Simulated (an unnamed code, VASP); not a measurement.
## BN in VASP and in the unnamed code

The input INCAR:

```
SYSTEM = BN
  PREC = Accurate
  ENCUT = 520
  EDIFF = 1E-7
  ISMEAR = 0
  SIGMA = 0.05
  LREAL = .False.
  LASPH = .True.
  NELM = 100
  ALGO = Normal
  ISIF = 2
  LWAVE = .False.
  LCHARG = .False.
  GGA = PS
  NBANDS = 26
```

File KPOINTS:

```
Automatic mesh
0
Gamma
  6 6 10
  0 0 0
```

File POSCAR:

```
BN
1.0
    4.3982250342      0.0000000000      0.0000000000
    0.0000000000      4.3982250342      0.0000000000
    0.0000000000      0.0000000000      2.3858000000
B N
4 4
Direct
    0.1741337327      0.8258662673      0.5000000000
    0.3258662673      0.3258662673      0.0000000000
    0.6741337327      0.6741337327      0.0000000000
    0.8258662673      0.1741337327      0.5000000000
    0.8123909516      0.8123909516      0.5000000000
    0.3123909516      0.6876090484      0.0000000000
    0.6876090484      0.3123909516      0.0000000000
    0.1876090484      0.1876090484      0.5000000000
```

Input for the unnamed code:

```yaml
crystal:
  lattice:
    - [4.3982250342, 0.0, 0.0]
    - [0.0, 4.3982250342, 0.0]
    - [0.0, 0.0, 2.3858]
  atoms:
    - { symbol: B, position: [0.1741337327, 0.8258662673, 0.5] }
    - { symbol: B, position: [0.3258662673, 0.3258662673, 0.0] }
    - { symbol: B, position: [0.6741337327, 0.6741337327, 0.0] }
    - { symbol: B, position: [0.8258662673, 0.1741337327, 0.5] }
    - { symbol: "N", position: [0.8123909516, 0.8123909516, 0.5] }
    - { symbol: "N", position: [0.3123909516, 0.6876090484, 0.0] }
    - { symbol: "N", position: [0.6876090484, 0.3123909516, 0.0] }
    - { symbol: "N", position: [0.1876090484, 0.1876090484, 0.5] }
basis:
  ecutwfc: 520.0
kpoints:
  mp_grid: { grid: [6, 6, 10] }
hamiltonian:
  xc: pbesol
  pseudopotentials: { kind: paw, paw: { folder: soft_1 } }
scf:
  occupations: { method: gaussian, width: 0.05 }
output:
  forces: true
  stress: true
  eigenvalues: true
```

Alike in both runs: task single point; functional PBEsol; k mesh 6 × 6 × 10; occupations gaussian, width 0.05 eV; no spin polarisation.

|  | VASP | unnamed code |
| --- | --- | --- |
| version | VASP 6.6.1 | unnamed code |
| potentials or method | VASP PAW PBE potentials, release 64 (B, N) | scalar-relativistic, plane waves, PAW |
| plane-wave cutoff (eV) | 520 | 520 |
| valence electrons in the cell | 32 | 32 |

```csv
,VASP,unnamed code,unnamed code less VASP
gap on the k mesh at the Fermi level (eV),4.51,4.52,+0.014
least direct gap on the mesh (eV),5.87,5.89,+0.014
rms of the force components (eV/Å),0.344,0.334,-0.0106
```

VASP's potentials were made for PBE, not for PBEsol, and the unnamed code warns of the same on its side. Atom by atom the forces differ by 0.011 eV/Å (rms over components). The functional is the same, so the differences come from potentials, cutoffs and numerics.

Time and hardware:

|  | VASP | unnamed code |
| --- | --- | --- |
| wall time | not given | 5.9 s |
| run on | 1 core | 2 threads |
| processor | Intel Xeon Platinum 8375C (Ice Lake) | Arm Neoverse N1 |
| launch command | `mpirun -np 1 vasp_std > vasp.out` | `dft run input.yaml --threads 2 --pin off --max-ram 4096MiB --backend cpu --events-out ev --progress --plain --runs-dir out` |

Each time is that of a single run on a shared host, so it is rough. A time includes anything else that the run computed. The unnamed code was a development build.
